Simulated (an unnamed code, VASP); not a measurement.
P: VASP beside the unnamed code

```
P
1.0
     1.65961   -5.55679    0.00000
     1.65961    5.55679    0.00000
     0.00000    0.00000    4.54687
P
4
Cartesian
  1.6596 4.4952 4.1568
  1.6596 -1.0616 2.6635
  1.6596 -4.4952 0.3900
  1.6596 1.0616 1.8834
```

Alike in both runs: task relaxation of cell and atoms; functional PBE; k mesh 12 × 12 × 8; occupations gaussian, width 0.01 eV; no spin polarisation.

|  | VASP | unnamed code |
| --- | --- | --- |
| version | VASP 6.6.1 | unnamed code |
| potentials or method | VASP PAW PBE potentials, release 64 (P) | scalar-relativistic, plane waves, PAW |
| plane-wave cutoff (eV) | 600 | 420 |
| valence electrons in the cell | 20 | 20 |

```tsv
	VASP	unnamed code	unnamed code less VASP
gap on the k mesh at the Fermi level, each at its own relaxed structure (eV)	0.16	0.12	-0.040
relaxed volume (Å³/atom)	21.30	21.28	-0.017
relaxed length of the cell vector where the two differ most in proportion (Å)	4.564	4.558	-0.0058
```

Cost of the runs:

|  | VASP | unnamed code |
| --- | --- | --- |
| wall time | not given | 270 s |
| run on | 2 cores (one MPI rank each) | 1 thread |
| processor | Intel Xeon 6975P-C (Granite Rapids) | Intel Xeon at 2.5 GHz (Skylake/Cascade Lake) |
| launch command | `mpirun -np 2 vasp_std > vasp.out` | `dft run input.yaml --threads 1 --pin off --max-ram 2560MiB --backend cpu --events-out ev --progress --plain --runs-dir out` |

Each run was timed once on a host shared with other jobs, which can slow it. The unnamed code's time covers its whole relaxation, of 5 steps. The unnamed code was a development build. These times show the scale of the cost.
